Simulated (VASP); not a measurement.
Input of a VASP 6.6.1 run:

The input POSCAR:

```
Mn3Sb
1.0
    4.0347720000      0.0000000000      0.0000000000
    0.0000000000      4.0347720000      0.0000000000
    0.0000000000      0.0000000000      4.0347720000
Mn Sb
3 1
Direct
    0.0000000000      0.5000000000      0.5000000000
    0.5000000000      0.0000000000      0.5000000000
    0.5000000000      0.5000000000      0.0000000000
    0.0000000000      0.0000000000      0.0000000000
```

The input INCAR.step1:

```
SYSTEM = Mn3Sb
  PREC = Accurate
  ENCUT = 750
  ISMEAR = -5
  SIGMA = 0.1
  LREAL = .FALSE.
  LASPH = .TRUE.
  NELM = 120
  NBANDS = 38
  GGA = PE
  ALGO = Normal
  EDIFF = 1E-5
  LWAVE = .TRUE.
  LCHARG = .FALSE.
  GGA_COMPAT = .FALSE.
```

The input INCAR.step2:

```
SYSTEM = Mn3Sb
  PREC = Accurate
  ENCUT = 750
  EDIFF = 1E-6
  ISMEAR = -5
  SIGMA = 0.1
  LREAL = .FALSE.
  LASPH = .TRUE.
  NELM = 120
  ALGO = Normal
  ISIF = 2
  LWAVE = .FALSE.
  LCHARG = .FALSE.
  METAGGA = R2SCAN
  LMIXTAU = .TRUE.
  NBANDS = 38
  ISTART = 1
  GGA_COMPAT = .FALSE.
```

Contents of KPOINTS:

```
Automatic mesh
0
G
  5 5 5
  0 0 0
```

Potentials or basis: VASP PAW PBE potentials, release 64 (Mn_sv, Sb_d_GW).

Command:

```bash
$ cat potpaw_PBE.64/Mn_sv/POTCAR potpaw_PBE.64/Sb_d_GW/POTCAR > POTCAR
$ cp INCAR.step1 INCAR
$ mpirun -np 1 vasp_std > vasp.out
$ cp INCAR.step2 INCAR
$ mpirun -np 1 vasp_std > vasp.out
```

(1) Predict the band gap on the k mesh.

(2) Estimate the pressure.

Answers

(1) zero (bands 30 and 31 overlap by 0.27 eV).

(2) -30.8 GPa.

Caveat: the cell stands under tension; the PAW data sets were made with another functional, which shifts forces and pressure a little; spin-orbit coupling is left out, which moves the levels of the heavy elements; the run has no spin polarisation; tetrahedron occupations give inexact forces and stress in metals.

Cost: the r2SCAN single point behind this (4 atoms in its input) needed 11 min of wall time on one MPI rank of AMD EPYC 7R43 (Zen 3). The host was shared with other jobs, which can slow a run.
